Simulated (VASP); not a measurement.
A run of VASP 6.6.1:

Contents of INCAR:

```
PREC = Accurate
ENCUT = 520
EDIFF = 1E-7
ISMEAR = 0
SIGMA = 0.05
LREAL = False
LASPH = True
NELM = 60
ALGO = Normal
ISIF = 2
LWAVE = False
LCHARG = False
LDIPOL = True
IDIPOL = 3
DIPOL = 0.5 0.5 0.500
GGA = PE
IVDW = 12
NBANDS = 18
```

The input KPOINTS:

```
Automatic mesh
0
Gamma
  9 9 1
```

POSCAR

```
PtS2
1.0
    3.5419787294      0.0000000000      0.0000000000
   -1.7709893647      3.0674435593      0.0000000000
    0.0000000000      0.0000000000     20.4832324857
S Pt
2 1
Direct
    0.6666666667      0.3333333333      0.4393837743
    0.3333333333      0.6666666667      0.5606162257
    0.0000000000      0.0000000000      0.5000000251
```

Potentials or basis: VASP PAW PBE potentials, release 64 (S, Pt).

The run is started by

```bash
$ cat potpaw_PBE.64/S/POTCAR potpaw_PBE.64/Pt/POTCAR > POTCAR
$ mpirun -np 1 vasp_std > vasp.out
```

Hardware: 1 thread of Intel(R) Xeon(R) 6975P-C (Granite Rapids), on a shared host.

Task: Estimate the wall time of this run.

Result: Run time: 55 s on 1 thread of Intel(R) Xeon(R) 6975P-C (Granite Rapids), with other jobs on the host, peak memory 0.36 GiB. Counts: scf iterations 26, k points 12.
